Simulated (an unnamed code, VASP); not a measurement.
**SrTiO3: VASP beside the unnamed code**

Contents of INCAR:

```
SYSTEM = SrTiO3
PREC     = Accurate       ! precision mode
ENCUT    = 600            ! plane-wave cutoff, eV
EDIFF    = 1E-6           ! SCF threshold, eV
ISMEAR   = 0              ! smearing method
SIGMA    = 0.05           ! smearing width, eV
LREAL    = .False.        ! projectors in reciprocal space
LASPH    = .True.         ! aspherical terms in the spheres
NELM     = 120            ! most SCF steps
ALGO     = Normal         ! electronic algorithm
ISIF     = 2              ! what is computed and relaxed
LWAVE    = .False.        ! write WAVECAR
LCHARG   = .False.        ! write CHGCAR
GGA      = PE             ! functional
IVDW     = 12             ! dispersion correction
NBANDS   = 28             ! bands
GGA_COMPAT= .False.
```

Contents of KPOINTS:

```
regular mesh
0
Gamma
  4 4 4
  0 0 0
```

Contents of POSCAR:

```
SrTiO3
1.0
    4.0200000000      0.0000000000      0.0000000000
    0.0000000000      4.0200000000      0.0000000000
    0.0000000000      0.0000000000      4.0200000000
Sr Ti O
1 1 3
Direct
    0.0000000000      0.0000000000      0.0000000000
    0.5000000000      0.5000000000      0.5000000000
    0.5000000000      0.5000000000      0.0000000000
    0.5000000000      0.0000000000      0.5000000000
    0.0000000000      0.5000000000      0.5000000000
```

Input for the unnamed code:

```yaml
crystal:
  lattice:
    - [4.02, 0.0, 0.0]
    - [0.0, 4.02, 0.0]
    - [0.0, 0.0, 4.02]
  atoms:
    - { symbol: Sr, position: [0.0, 0.0, 0.0] }
    - { symbol: Ti, position: [0.5, 0.5, 0.5] }
    - { symbol: O, position: [0.5, 0.5, 0.0] }
    - { symbol: O, position: [0.5, 0.0, 0.5] }
    - { symbol: O, position: [0.0, 0.5, 0.5] }
basis:
  ecutwfc: 420
kpoints:
  mp_grid: { grid: [4, 4, 4] }
hamiltonian:
  xc: pbe
  dispersion: d3bj
scf:
  occupations: { method: gaussian, width: 0.05 }
output:
  forces: true
  stress: true
  eigenvalues: true
```

Alike in both runs: task single point; functional PBE; dispersion D3(BJ); k mesh 4 × 4 × 4; occupations gaussian, width 0.05 eV; no spin polarisation.

```csv
,VASP,unnamed code
version,VASP 6.6.1,unnamed code
potentials or method,"VASP PAW PBE potentials, release 64 (Sr_sv, Ti_sv, O)","scalar-relativistic, plane waves, PAW"
plane-wave cutoff (eV),600,420
valence electrons in the cell,40,40
```

|  | VASP | unnamed code | unnamed code less VASP |
| --- | --- | --- | --- |
| gap on the k mesh at the Fermi level (eV) | 1.67 | 1.70 | +0.027 |
| least direct gap on the mesh (eV) | 2.07 | 2.08 | +0.019 |
| pressure (GPa) | -12.0 | -12.3 | -0.35 |

How long it took:

- unnamed code: 0.76 s of wall time on 2 threads of an Intel Xeon Platinum 8375C (Ice Lake), started by `dft run input.yaml --threads 2 --pin off --max-ram 7168MiB --backend cpu --events-out ev --progress --plain --runs-dir out`.

Each time is that of a single run on a host shared with other jobs, which can slow it. A run may also have computed things that aren't shown. The unnamed code was a development build. These times show the scale of the cost.
